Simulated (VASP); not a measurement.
# TePt (Pm-3m) in VASP: settings compared, part 2 of 2

VASP 6.6.1. Earlier steps stand in the parts before.

## (3) Single point, r2SCAN50

POSCAR

```
TePt
1.0
    3.5591902800      0.0000000000      0.0000000000
    0.0000000000      3.5591902800      0.0000000000
    0.0000000000      0.0000000000      3.5591902800
Pt Te
1 1
Direct
    0.0000000000      0.0000000000      0.0000000000
    0.5000000000      0.5000000000      0.5000000000
```

INCAR.step1

```
SYSTEM = TePt
  PREC = Accurate
  ENCUT = 440
  EDIFF = 1E-5
  ISMEAR = -1
  SIGMA = 0.05
  LREAL = .False.
  LASPH = .True.
  NELM = 120
  ALGO = Normal
  ISIF = 2
  LWAVE = .True.
  GGA = PE
  NBANDS = 15
  GGA_COMPAT = .False.
```

INCAR.step2

```
SYSTEM = TePt
  PREC = Accurate
  ENCUT = 440
  EDIFF = 1E-6
  ISMEAR = -1
  SIGMA = 0.05
  LREAL = .False.
  LASPH = .True.
  NELM = 120
  ALGO = Normal
  ISIF = 2
  LWAVE = .False.
  LCHARG = .True.
  METAGGA = R2SCAN
  LHFCALC = .True.
  AEXX = 0.5
  LMIXTAU = .True.
  PRECFOCK = Normal
  LELF = .True.
  LVHAR = .True.
  ISTART = 1
  NBANDS = 15
  GGA_COMPAT = .False.
```

KPOINTS

```
Automatic mesh
0
Gamma
  4 4 4
  0 0 0
```

Potentials or basis: VASP PAW PBE potentials, release 64 (Pt, Te).

Started as:

```bash
$ cat potpaw_PBE.64/Pt/POTCAR potpaw_PBE.64/Te/POTCAR > POTCAR
$ cp INCAR.step1 INCAR
$ mpirun -np 1 vasp_std > vasp.out
$ cp INCAR.step2 INCAR
$ mpirun -np 1 vasp_std > vasp.out
```

OUTCAR:

```text
SYSTEM = TePt
   PREC = Accurate
   ENCUT = 440
   EDIFF = 1E-6
   ISMEAR = -1
   LREAL = .False.
   LASPH = .True.
   NELM = 120
   ISIF = 2
   METAGGA = R2SCAN
   LHFCALC = .True.
   AEXX = 0.5
   PRECFOCK = Normal
   ISTART = 1

 ion  position               nearest neighbor table
   1  0.000  0.000  0.000-   2 3.08   2 3.08   2 3.08   2 3.08   2 3.08   2 3.08   2 3.08   2 3.08

   2  0.500  0.500  0.500-   1 3.08   1 3.08   1 3.08   1 3.08   1 3.08   1 3.08   1 3.08   1 3.08

  LATTYP: Found a simple cubic cell.
 ALAT       =     3.5591902800

  Lattice vectors:

 A1 = (   3.5591902800,   0.0000000000,   0.0000000000)
 A2 = (   0.0000000000,   3.5591902800,   0.0000000000)
 A3 = (   0.0000000000,   0.0000000000,   3.5591902800)

Analysis of symmetry for initial positions (statically):
=====================================================================
 Subroutine PRICEL returns:
 Original cell was already a primitive cell.

 Routine SETGRP: Setting up the symmetry group for a
 simple cubic supercell.

 Subroutine GETGRP returns: Found 48 space group operations
 (whereof 48 operations were pure point group operations)
[... 170 lines left out ...]
      6       4.3468      2.00000
      7       6.2710      2.00000
      8       6.2710      2.00000
      9       6.2710      2.00000
     10       9.9763      0.00000
     11      17.0834      0.00000
     12      17.0834      0.00000
     13      24.4138      0.00000
     14      24.4138      0.00000
[... 149 lines left out ...]
      2      -0.1785      2.00000
      3      -0.1785      2.00000
      4      -0.1785      2.00000
      5       4.7328      2.00000
      6       4.7328      2.00000
      7      10.1944      0.00000
      8      10.1944      0.00000
      9      10.1944      0.00000
     10      11.1365      0.00000
     11      11.1365      0.00000
     12      11.1365      0.00000
     13      12.6794      0.00000
     14      29.2917      0.00000
     15      29.2917      0.00000

------------------------ aborting loop because EDIFF is reached ----------------------------------------

  FORCE on cell =-STRESS in cart. coord.  units (eV):
  Direction    XX          YY          ZZ          XY          YZ          ZX
  --------------------------------------------------------------------------------------
  -------------------------------------------------------------------------------------
  Total       -5.0235978     -5.0235978     -5.0235978      0.0000000     -0.0000000      0.0000000
  in kB     -178.5138126   -178.5138126   -178.5138126      0.0000000     -0.0000000      0.0000000
  external PRESSURE =    -178.5138126 kB  Pullay stress =       0.0000000 kB

 VOLUME and BASIS-vectors are now :
 -----------------------------------------------------------------------------
  energy-cutoff  :      440.00
  volume of cell :       45.09
      direct lattice vectors                 reciprocal lattice vectors
     3.559190280  0.000000000  0.000000000     0.280962781  0.000000000  0.000000000
     0.000000000  3.559190280  0.000000000     0.000000000  0.280962781  0.000000000
     0.000000000  0.000000000  3.559190280     0.000000000  0.000000000  0.280962781

 POSITION                                       TOTAL-FORCE (eV/Angst)
 -----------------------------------------------------------------------------------
      0.00000      0.00000      0.00000         0.000000      0.000000      0.000000
      1.77960      1.77960      1.77960         0.000000      0.000000      0.000000
 -----------------------------------------------------------------------------------
    total drift:                               -0.000000     -0.000000     -0.000000

  FREE ENERGIE OF THE ION-ELECTRON SYSTEM (eV)
  ---------------------------------------------------
  free  energy   TOTEN  =       -49.5168329857 eV

  energy  without entropy=      -49.5138493254  energy(sigma->0) =      -49.51534116
```

OUTCAR.step1:

```text
SYSTEM = TePt
   PREC = Accurate
   ENCUT = 440
   EDIFF = 1E-5
   ISMEAR = -1
   LREAL = .False.
[... 385 lines left out ...]
      0.00000      0.00000      0.00000         0.000000      0.000000      0.000000
      1.77960      1.77960      1.77960         0.000000      0.000000      0.000000
 -----------------------------------------------------------------------------------
    total drift:                               -0.000000      0.000000      0.000000

  FREE ENERGIE OF THE ION-ELECTRON SYSTEM (eV)
  ---------------------------------------------------
  free  energy   TOTEN  =        -8.8155912083 eV

  energy  without entropy=       -8.7983477136  energy(sigma->0) =       -8.80696946
```

OSZICAR.step1:

```text
N       E                     dE             d eps       ncg     rms          rms(c)
DAV:   1     0.602677977111E+02    0.60268E+02   -0.62299E+03   308   0.807E+02
DAV:   2    -0.689466422593E+01   -0.67162E+02   -0.59924E+02   370   0.168E+02
DAV:   3    -0.892812456292E+01   -0.20335E+01   -0.20153E+01   370   0.277E+01
DAV:   4    -0.894492569050E+01   -0.16801E-01   -0.16800E-01   398   0.298E+00
DAV:   5    -0.894519119606E+01   -0.26551E-03   -0.26551E-03   377   0.361E-01    0.122E+01
DAV:   6    -0.883776133888E+01    0.10743E+00   -0.12625E-01   335   0.272E+00    0.736E+00
DAV:   7    -0.881927338231E+01    0.18488E-01   -0.66425E-02   321   0.156E+00    0.188E+00
DAV:   8    -0.881693335928E+01    0.23400E-02   -0.16251E-02   342   0.106E+00    0.967E-01
DAV:   9    -0.881561399537E+01    0.13194E-02   -0.41416E-03   321   0.461E-01    0.583E-01
DAV:  10    -0.881559074560E+01    0.23250E-04   -0.81033E-05   370   0.619E-02    0.986E-02
DAV:  11    -0.881559120831E+01   -0.46271E-06   -0.20373E-06   220   0.124E-02
   1 F= -.88155912E+01 E0= -.88069695E+01  d E =-.172435E-01
```

Run time: 9.1 min. Hardware: 1 thread of Intel Xeon (Emerald Rapids), shared host; peak memory 0.16 GiB.

What came out:

```
Free energy            : -49.5168 eV
Pressure               : -17.9 GPa
Band gap on the k mesh : zero (bands 8 and 9 overlap by 5.45 eV)
```

Levels at points of the mesh, in eV from the Fermi level:
```csv
k point,band 4,band 5,band 6,band 7,band 8,band 9,band 10,band 11,band 12,band 13
"(0.00, 0.00, 0.00)",-4.11,-4.11,-4.11,-2.19,-2.19,-2.19,1.52,8.62,8.62,15.95
"(0.50, 0.00, 0.00)",-5.99,-5.98,-4.10,-3.69,3.26,3.26,5.78,7.34,7.67,8.77
"(0.50, 0.50, 0.00)",-6.11,-4.84,-4.84,-3.85,-3.71,-0.03,1.61,10.62,10.62,10.79
"(0.50, 0.50, 0.50)",-8.64,-3.73,-3.73,1.73,1.73,1.73,2.68,2.68,2.68,4.22
```

Caveat: the k points lie up to 0.44 Å⁻¹ apart, too coarse for converged energies and pressures of a metal; the PAW data sets were made with another functional, which shifts forces and pressure a little; spin-orbit coupling is left out, which moves the levels of the heavy elements.
